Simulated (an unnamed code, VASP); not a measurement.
## Two plane-wave programs on AgCl6

INCAR

```
PREC = Accurate ; ENCUT = 600
EDIFF = 1E-7 ; ISMEAR = 0
SIGMA = 0.1 ; LREAL = False
LASPH = True ; NELM = 60
ALGO = Normal ; ISIF = 3
LWAVE = False ; LCHARG = False
GGA = PE ; IBRION = 2
NSW = 90 ; EDIFFG = -0.04
```

KPOINTS

```
regular mesh
0
Gamma
  4 4 4
```

The input POSCAR:

```
AgCl6
1.0
    5.6622094200      0.0000000000      0.0000000000
    0.0000000000      5.6622094200      0.0000000000
    0.0000000000      0.0000000000      5.6622094200
Ag Cl
1 6
Direct
    0.0000000000      0.0000000000      0.0000000000
    0.2070000000      0.5000000000      0.5000000000
    0.5000000000      0.2070000000      0.5000000000
    0.7930000000      0.5000000000      0.5000000000
    0.5000000000      0.7930000000      0.5000000000
    0.5000000000      0.5000000000      0.2070000000
    0.5000000000      0.5000000000      0.7930000000
```

Input for the unnamed code:

```yaml
crystal:
  lattice:
    - [5.66220942, 0.0, 0.0]
    - [0.0, 5.66220942, 0.0]
    - [0.0, 0.0, 5.66220942]
  atoms:
    - { symbol: Ag, position: [0.0, 0.0, 0.0] }
    - { symbol: Cl, position: [0.207, 0.5, 0.5] }
    - { symbol: Cl, position: [0.5, 0.207, 0.5] }
    - { symbol: Cl, position: [0.793, 0.5, 0.5] }
    - { symbol: Cl, position: [0.5, 0.793, 0.5] }
    - { symbol: Cl, position: [0.5, 0.5, 0.207] }
    - { symbol: Cl, position: [0.5, 0.5, 0.793] }
basis:
  ecutwfc: 420
kpoints:
  mp_grid: { grid: [4, 4, 4] }
hamiltonian:
  xc: pbe
scf:
  occupations: { method: gaussian, width: 0.1 }
  lower_state_search: "off"
output:
  forces: true
  stress: true
  eigenvalues: true
relax:
  adjacent_minimum: "off"
  f_tol: 0.04
  max_steps: 70
  cell: { stress_tol: 0.4 }
```

Change from the starting cell: species swapped into the GdB6 type (Pm-3m, No. 221).

Alike in both runs: task relaxation of cell and atoms; functional PBE; k mesh 4 × 4 × 4; occupations gaussian, width 0.1 eV; no spin polarisation.

```csv
,VASP,unnamed code
version,VASP 6.6.1,unnamed code
potentials or method,"VASP PAW PBE potentials, release 64 (Ag, Cl), cutoff 600 eV","scalar-relativistic, plane waves, PAW"
valence electrons in the cell,53,61
```

```csv
,VASP,unnamed code,unnamed code less VASP
"gap on the k mesh at the Fermi level, each at its own relaxed structure (eV)",none,none,-
relaxed volume (Å³/atom),53.71,54.34,+0.637
relaxed length of the cell vector where the two differ most in proportion (Å),7.217,7.246,+0.0284
```

A gap of «none» marks a metal or a gap that the smearing closes. VASP's potentials hold 53 valence electrons a cell and the unnamed code's 61, so a difference there can come from the potentials and not from the codes.

Noted on VASP's run: the volume moved by over 15 %.

Run times:

- unnamed code: 73 s of wall time on 1 thread of an Arm Neoverse V2, started by `dft run input.yaml --threads 1 --pin off --max-ram 2048MiB --backend cpu --events-out ev --progress --plain --runs-dir out`.

Each run was timed once on a host shared with other jobs, which can slow it. The unnamed code's time covers its whole relaxation, of 12 steps. The unnamed code was a development build. These times show the scale of the cost.
